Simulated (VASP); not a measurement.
A run of VASP 6.6.1:

INCAR

```
ALGO = Normal ; EDIFF = 1E-6
ENCUT = 500 ; GGA = PE
GGA_COMPAT = F ; ISIF = 2
ISMEAR = -1 ; ISPIN = 2
LASPH = T ; LCHARG = F
LORBIT = 11 ; LREAL = F
LWAVE = F ; MAGMOM = 0 0 0 0
NBANDS = 18 ; NELM = 200
PREC = Accurate ; SIGMA = 0.1
```

The input KPOINTS:

```
k-points
0
Gamma
  6 6 6
```

The input POSCAR:

```
Al
1.0
    4.0400000000      0.0000000000      0.0000000000
    0.0000000000      4.0400000000      0.0000000000
    0.0000000000      0.0000000000      4.0400000000
Al
4
Direct
    0.0000000000      0.0000000000      0.0000000000
    0.0000000000      0.5000000000      0.5000000000
    0.5000000000      0.0000000000      0.5000000000
    0.5000000000      0.5000000000      0.0000000000
```

Potentials or basis: VASP PAW PBE potentials, release 64 (Al).

Command:

```bash
$ cat potpaw_PBE.64/Al/POTCAR > POTCAR
$ mpirun -np 1 vasp_std > vasp.out
```

Hardware: 1 thread of Intel Xeon 8481C, with other jobs on the host.

Q: Estimate the wall time of this run.

A: Run time: 13 s on 1 thread of Intel Xeon 8481C, on a shared host, peak memory 0.19 GiB. Counts: scf iterations 10, k points 20.
